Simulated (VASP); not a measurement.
The system is Ti2O.

```xyz
3
Lattice="2.9194 0.0000 0.0000 -1.4597 2.5283 0.0000 0.0000 0.0000 4.7130" Properties=species:S:1:pos:R:3 pbc="T T T"
Ti    1.4597    0.8428    1.3137
Ti    0.0000    1.6855    3.3993
O     0.0000    0.0000    0.0000
```

Base run:

- Program: VASP 6.6.1
- Functional: r2SCAN
- Potentials or basis: VASP PAW PBE potentials, release 64 (Ti_sv, O)
- Cutoff: 660 eV
- k mesh: 18 × 18 × 10
- Occupations: fermi-dirac, width 0.3 eV
- Spin: no spin polarisation

Its results: band gap on the k mesh zero (bands 15 and 16 overlap by 0.97 eV); pressure 10.9 GPa; largest force 1.162 eV/Å.

Task: The run is repeated on the same cell with these changes: occupations from fermi-dirac, width 0.3 eV to methfessel-paxton, width 0.1 eV. What comes out?

Result: Band gap on the k mesh zero (bands 15 and 16 overlap by 0.96 eV); pressure 10.0 GPa; largest force 1.009 eV/Å.

Caveats: the PAW data sets were made with another functional, which shifts forces and pressure a little; the stress differs along the axes, from 8 to 17 GPa (at least some runs); so wide a smearing shifts energies and pressures (at least some runs); the stress differs along the axes, from 7 to 15 GPa (at least some runs).

Time and hardware: of two timed runs behind this (r2SCAN single point; inputs of 3 atoms), the shorter took 10 min of wall time and the longer 11 min, on one MPI rank of Intel Xeon Platinum 8488C (Sapphire Rapids). Launch command: `mpirun -np 1 vasp_std > vasp.out`. The hosts were shared with other jobs.
